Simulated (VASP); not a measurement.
# GaN (P6_3mc) in VASP: further runs, part 2 of 2

VASP 6.6.1. Earlier steps stand in the parts before.

## 5. Single point, PBEsol

The input, INCAR:

```
SYSTEM = GaN
ALGO = Normal ; EDIFF = 1E-7
ENCUT = 520 ; GGA = PS
ISIF = 2 ; ISMEAR = 0
LASPH = .True. ; LCHARG = .False.
LREAL = Auto ; LUSENCCL = .False.
LWAVE = .False. ; NBANDS = 186
NELM = 60 ; PREC = Accurate
SIGMA = 0.01
```

The input, KPOINTS:

```
Automatic mesh
0
Gamma
  2 2 2
  0.5 0.5 0.5
```

The input, POSCAR:

```
GaN
1.0
    4.7276984455     -2.7295379702      5.1384823971
    0.0000000000      5.4590759403      5.1384823971
   -4.7276984455     -2.7295379702      5.1384823971
Ga N
18 18
Direct
    0.6108769885      0.2775436552      0.6108769885
    0.2775436552      0.6108769885      0.6108769885
    0.9442103219      0.2775436552      0.2775436552
    0.2775436552      0.2775436552      0.9442103219
    0.6108769885      0.6108769885      0.2775436552
    0.9442103219      0.9442103219      0.6108769885
    0.2775436552      0.9442103219      0.2775436552
    0.9442103219      0.6108769885      0.9442103219
    0.6108769885      0.9442103219      0.9442103219
    0.5553214330      0.5553214330      0.8886547663
    0.2219880996      0.8886547663      0.8886547663
    0.8886547663      0.5553214330      0.5553214330
    0.2219880996      0.5553214330      0.2219880996
    0.5553214330      0.8886547663      0.5553214330
    0.8886547663      0.2219880996      0.8886547663
    0.2219880996      0.2219880996      0.5553214330
    0.8886547663      0.8886547663      0.2219880996
    0.5553214330      0.2219880996      0.2219880996
    0.7363452337      0.4030119004      0.7363452337
    0.4030119004      0.7363452337      0.7363452337
    0.0696785670      0.4030119004      0.4030119004
    0.4030119004      0.4030119004      0.0696785670
    0.7363452337      0.7363452337      0.4030119004
    0.0696785670      0.0696785670      0.7363452337
    0.4030119004      0.0696785670      0.4030119004
    0.0696785670      0.7363452337      0.0696785670
    0.7363452337      0.0696785670      0.0696785670
    0.3474563448      0.3474563448      0.6807896781
    0.0141230115      0.6807896781      0.6807896781
    0.6807896781      0.3474563448      0.3474563448
    0.0141230115      0.3474563448      0.0141230115
    0.3474563448      0.6807896781      0.3474563448
    0.6807896781      0.0141230115      0.6807896781
    0.0141230115      0.0141230115      0.3474563448
    0.6807896781      0.6807896781      0.0141230115
    0.3474563448      0.0141230115      0.0141230115
```

Potentials or basis: VASP PAW PBE potentials, release 64 (Ga_d, N).

Launch:

```console
$ cat potpaw_PBE.64/Ga_d/POTCAR potpaw_PBE.64/N/POTCAR > POTCAR
$ mpirun -np 1 vasp_std > vasp.out
```

OUTCAR:

```text
SYSTEM = GaN
   EDIFF = 1E-7
   ENCUT = 520
   GGA = PS
   ISIF = 2
   ISMEAR = 0
   LASPH = .True.
   LREAL = Auto
   NELM = 60
   PREC = Accurate

 ion  position               nearest neighbor table
   1  0.611  0.278  0.611-  33 1.93  30 1.93  28 1.93  19 1.93
   2  0.278  0.611  0.611-  28 1.93  29 1.93  32 1.93  20 1.93
   3  0.944  0.278  0.278-  34 1.93  31 1.93  30 1.93  21 1.93
   4  0.278  0.278  0.944-  36 1.93  31 1.93  28 1.93  22 1.93
   5  0.611  0.611  0.278-  30 1.93  35 1.93  32 1.93  23 1.93
   6  0.944  0.944  0.611-  34 1.93  29 1.93  33 1.93  24 1.93
[... 28 lines left out ...]
  35  0.681  0.681  0.014-   5 1.93   9 1.93   8 1.93  10 1.93
  36  0.347  0.014  0.014-   4 1.93   9 1.93   7 1.93  11 1.93

  LATTYP: Found a trigonal (rhomboedric) cell.
 ALAT       =     7.4970335112
 COS(alpha) =     0.2046640264

  Lattice vectors:

 A1 = (   4.7276984455,  -2.7295379702,   5.1384823971)
 A2 = (   0.0000000000,   5.4590759403,   5.1384823971)
 A3 = (  -4.7276984455,  -2.7295379702,   5.1384823971)

Analysis of symmetry for initial positions (statically):
=====================================================================
 Subroutine PRICEL returns following result:

  LATTYP: Found a hexagonal cell.
 ALAT       =     3.1517989638
 C/A-ratio  =     1.6303331705

  Lattice vectors:

 A1 = (  -3.1517989638,   0.0000000003,  -0.0000000005)
 A2 = (   1.5758994821,  -2.7295379702,   0.0000000005)
 A3 = (  -0.0000000000,  -0.0000000006,   5.1384823976)

   9 primitive cells build up your supercell.

 Routine SETGRP: Setting up the symmetry group for a
 trigonal (rhombohedral) supercell.

 Subroutine GETGRP returns: Found  6 space group operations
 (whereof  6 operations were pure point group operations)
 out of a pool of 12 trial point group operations.

The static configuration has the point symmetry C_3v.

Analysis of symmetry for dynamics (positions and initial velocities):
=====================================================================
 Subroutine PRICEL returns following result:
[... 133 lines left out ...]
 Gauss-broadening in eV      SIGMA  =   0.01
  energy-cutoff  :      520.00
  volume of cell :      397.86
 maximum number of plane-waves:     10720
   NGX = 27   NGY = 27   NGZ = 27

 number of electron     324.0000010 magnetization

 Free energy of the ion-electron system (eV)
  ---------------------------------------------------
  ext. energy  EPLUGINS =         0.00000000
  ---------------------------------------------------
  free energy    TOTEN  =      -236.21825144 eV

  energy without entropy =     -236.21825144  energy(sigma->0) =     -236.21825144

 E-fermi :   5.4434     XC(G=0): -12.0826

 val. band max:        5.3920018075   @ k =   0.2500   0.2500   0.2500
 cond. band min:       8.8179555072   @ k =   0.2500   0.2500   0.2500
 fundamental gap:      3.4259536997
 Fermi energy:         5.4433898695

 k-point     1 :       0.2500    0.2500    0.2500
  band No.  band energies     occupation
      1     -10.5240      2.00000
      2      -9.8812      2.00000
      3      -9.8812      2.00000
      4      -9.8812      2.00000
      5      -9.7485      2.00000
      6      -9.6658      2.00000
[... 166 lines left out ...]
    173      10.8005      0.00000
    174      11.3292      0.00000

 k-point     2 :      -0.2500    0.2500    0.2500
  band No.  band energies     occupation
      1     -10.4148      2.00000
      2     -10.0273      2.00000
      3      -9.9021      2.00000
      4      -9.9021      2.00000
      5      -9.7948      2.00000
      6      -9.6491      2.00000
[... 166 lines left out ...]
    173      11.1753      0.00000
    174      11.2677      0.00000
 [bands above 174 left out]

------------------------ aborting loop because EDIFF is reached ----------------------------------------

  FORCE on cell =-STRESS in cart. coord.  units (eV):
  Direction    XX          YY          ZZ          XY          YZ          ZX
  --------------------------------------------------------------------------------------
  -------------------------------------------------------------------------------------
  Total       13.7921764     13.7921764     13.3715861      0.0000000     -0.0000000      0.0000000
  in kB       55.5415958     55.5415958     53.8478634      0.0000000     -0.0000000      0.0000000
  external PRESSURE =      54.9770183 kB  Pullay stress =       0.0000000 kB

 VOLUME and BASIS-vectors are now :
 -----------------------------------------------------------------------------
  energy-cutoff  :      520.00
  volume of cell :      397.86
      direct lattice vectors                 reciprocal lattice vectors
     4.727698445 -2.729537970  5.138482397     0.105759706 -0.061060395  0.064869996
     0.000000000  5.459075940  5.138482397     0.000000000  0.122120790  0.064869996
    -4.727698445 -2.729537970  5.138482397    -0.105759706 -0.061060395  0.064869996

 POSITION                                       TOTAL-FORCE (eV/Angst)
 -----------------------------------------------------------------------------------
      0.00000     -1.81969      7.70411         0.000000     -0.000000      0.000437
     -1.57590      0.90985      7.70411        -0.000000     -0.000000      0.000437
      3.15180     -1.81969      7.70411         0.000000     -0.000000      0.000437
     -3.15180     -1.81969      7.70411        -0.000000     -0.000000      0.000437
      1.57590      0.90985      7.70411         0.000000     -0.000000      0.000437
      1.57590      0.90985     12.84260         0.000000     -0.000000      0.000437
[... 28 lines left out ...]
      3.15180      1.81969      7.06902        -0.000000     -0.000000      0.001354
      1.57590     -0.90985      1.93054        -0.000000     -0.000000      0.001354
 -----------------------------------------------------------------------------------
    total drift:                               -0.000001     -0.000000      0.024231

  FREE ENERGIE OF THE ION-ELECTRON SYSTEM (eV)
  ---------------------------------------------------
  free  energy   TOTEN  =      -236.2182514402 eV

  energy  without entropy=     -236.2182514402  energy(sigma->0) =     -236.21825144
```

stdout:

```text
[vt-gpu-oj-0:18743] opal_ifinit: socket() failed with errno=97
 Offloading initialized ...    1 GPUs detected
 POSCAR found type information on POSCAR GaN
 POSCAR found :  2 types and      36 ions
 scaLAPACK will be used selectively (only on CPU)
 -----------------------------------------------------------------------------
|                                                                             |
|                                                                             |
|     You enforced a specific xc type in the INCAR file but a different       |
|     I HOPE YOU KNOW WHAT YOU ARE DOING!                                     |
|                                                                             |
 -----------------------------------------------------------------------------

 LDA part: xc-table for (Slater+PW92), standard interpolation
 POSCAR, INCAR and KPOINTS ok, starting setup
 FFT: planning ... GRIDC
 FFT: planning ... GRID_SOFT
 FFT: planning ... GRID
 WAVECAR not read
 entering main loop
```

It took 1.8 min on 1 × NVIDIA H100 80GB with 1 thread of Intel Xeon Platinum 8481C at 2.70GHz (Sapphire Rapids), shared host; peak memory 1.4 GiB.

Results:

```yaml
Free_energy: -236.2183 eV
Pressure: 5.5 GPa
Band_gap_on_the_k_mesh: 3.43 eV
```

Caveat: the PAW data sets were made with another functional, which shifts forces and pressure a little. A k mesh can miss the band edges.

## 6. Single point, LDA

The input, INCAR:

```
  PREC = Accurate
  ENCUT = 910
  EDIFF = 1E-6
  ISMEAR = 0
  SIGMA = 0.02
  LREAL = False
  LASPH = True
  NELM = 120
  ALGO = Normal
  ISIF = 2
  LWAVE = False
  LCHARG = True
  GGA = CA
  LELF = True
  LVHAR = True
  NBANDS = 26
  GGA_COMPAT = False
```

The input, KPOINTS:

```
regular mesh
0
Gamma
  12 12 6
```

The input, POSCAR:

```
GaN
1.0
    3.1517989637      0.0000000000      0.0000000000
   -1.5758994818      2.7295379702      0.0000000000
    0.0000000000      0.0000000000      5.1384823971
Ga N
2 2
Direct
    0.6666666667      0.3333333333      0.4992976322
    0.3333333333      0.6666666667      0.9992976322
    0.6666666667      0.3333333333      0.8757023678
    0.3333333333      0.6666666667      0.3757023678
```

Potentials or basis: VASP PAW LDA potentials, release 64 (Ga_d, N_h).

Launch:

```console
$ cat potpaw_LDA.64/Ga_d/POTCAR potpaw_LDA.64/N_h/POTCAR > POTCAR
$ mpirun -np 1 vasp_std > vasp.out
```

Wall time 2.7 min (1 thread of AMD EPYC 7R43 (Zen 3), shared host); peak memory 0.26 GiB.

The run converged. Its results:

- Free energy: -27.9148 eV
- Pressure: 1.1 GPa
- Band gap on the k mesh: 2.15 eV, direct

Levels at points of the mesh, in eV from the valence-band top:
```
           k point  band 14  band 15  band 16  band 17  band 18  band 19  band 20  band 21  band 22  band 23
(0.00, 0.00, 0.00)    -1.08    -1.08    -0.05     0.00     0.00     2.15     4.39     9.22     9.90     9.90
(0.50, 0.00, 0.00)    -5.46    -4.41    -2.88    -2.34    -1.05     5.00     5.67     6.00     8.72    10.41
(0.00, 0.00, 0.50)    -3.92    -0.56    -0.56    -0.56    -0.56     4.41     4.41     8.47     8.47    10.44
(0.50, 0.00, 0.50)    -6.85    -2.04    -2.04    -1.99    -1.99     4.39     4.39     7.81     7.81    10.00
```

Caveat: the cutoff is under 1.25 times the usual one of these potentials, so pressure, stress and relaxed cells hold a basis-set (Pulay) error. Expect the measured gap to be larger: semilocal functionals such as LDA lack the derivative discontinuity.

## 7. The runs side by side

| task | level | potentials or basis | cell | k mesh | cutoff (eV) | smearing | second run | gap on the mesh (eV) | pressure (GPa) |
| --- | --- | --- | --- | --- | --- | --- | --- | --- | --- |
| single point | LDA | VASP PAW LDA potentials, release 64 (Ga_d, N) | a = 3.152, b = 3.152, c = 5.138 Å, angles 90.0, 90.0, 120.0°, 4 atoms | 12 × 12 × 6 | 520 | gaussian 0.02 eV | - | 2.15 | 1.1 |
| relaxation of cell and atoms | LDA | VASP PAW LDA potentials, release 64 (Ga_d, N) | relaxed from a = 3.189, b = 3.189, c = 5.192 Å, angles 90.0, 90.0, 120.0°, 4 atoms | 12 × 12 × 6 | 600 | gaussian 0.02 eV | - | 2.11 | 0.0 |
| single point | LDA | VASP PAW LDA potentials, release 64 (Ga_d, N) | a = 7.497 Å, angles 78.2°, 36 atoms | 2 × 2 × 2, shifted | 520 | gaussian 0.01 eV | - | 3.46 | 1.1 |
| single point | PBEsol | VASP PAW PBE potentials, release 64 (Ga_d, N) | a = 7.497 Å, angles 78.2°, 36 atoms | 2 × 2 × 2, shifted | 520 | gaussian 0.01 eV | - | 3.43 | 5.5 |
| single point | LDA | VASP PAW LDA potentials, release 64 (Ga_d, N_h) | a = 3.152, b = 3.152, c = 5.138 Å, angles 90.0, 90.0, 120.0°, 4 atoms | 12 × 12 × 6 | 910 | gaussian 0.02 eV | hard_potentials | 2.15 | 1.1 |

Alike in all rows: no spin polarisation.

Caveats: the PAW data sets were made with another functional, which shifts forces and pressure a little (some runs); the cutoff is under 1.25 times the usual one of these potentials, so pressure, stress and relaxed cells hold a basis-set (Pulay) error (some runs).

Absolute energies hang on the potentials; compare differences alone.
